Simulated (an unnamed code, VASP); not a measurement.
# Sn: VASP beside the unnamed code

```
Sn
1.0
     0.00000    3.32732    3.32732
     3.32732    0.00000    3.32732
     3.32732    3.32732    0.00000
Sn
2
Direct
  0.00000 0.00000 0.00000
  0.25000 0.25000 0.25000
```

Alike in both runs: task relaxation of cell and atoms; functional PBE; k mesh 12 × 12 × 12; occupations gaussian, width 0.1 eV; no spin polarisation.

|  | VASP | unnamed code |
| --- | --- | --- |
| version | VASP 6.6.1 | unnamed code |
| potentials or method | VASP PAW PBE potentials, release 64 (Sn_d) | scalar-relativistic, plane waves, PAW |
| plane-wave cutoff (eV) | 600 | 420 |
| valence electrons in the cell | 28 | 28 |

|  | VASP | unnamed code | unnamed code less VASP |
| --- | --- | --- | --- |
| gap on the k mesh at the Fermi level, each at its own relaxed structure (eV) | none | none | - |
| relaxed volume (Å³/atom) | 36.84 | 36.84 | 0.000 |
| relaxed length of the cell vector where the two differ most in proportion (Å) | 4.706 | 4.706 | 0.0000 |

A gap of «none» marks a metal or a gap that the smearing closes.

Noted on VASP's run: the relaxation stopped at its first step, so nothing moved.

Cost of the runs:

|  | VASP | unnamed code |
| --- | --- | --- |
| wall time | not given | 14 s |
| run on | 1 core | 1 thread |
| processor | Intel Xeon 6975P-C (Granite Rapids) | Arm Neoverse V1 |
| launch command | `mpirun -np 1 vasp_std > vasp.out` | `dft run input.yaml --threads 1 --pin off --max-ram 2560MiB --backend cpu --events-out ev --progress --plain --runs-dir out` |

Each run was timed once on a host shared with other jobs, which can slow it. The unnamed code's time covers its whole relaxation, of 2 steps. The unnamed code was a development build.
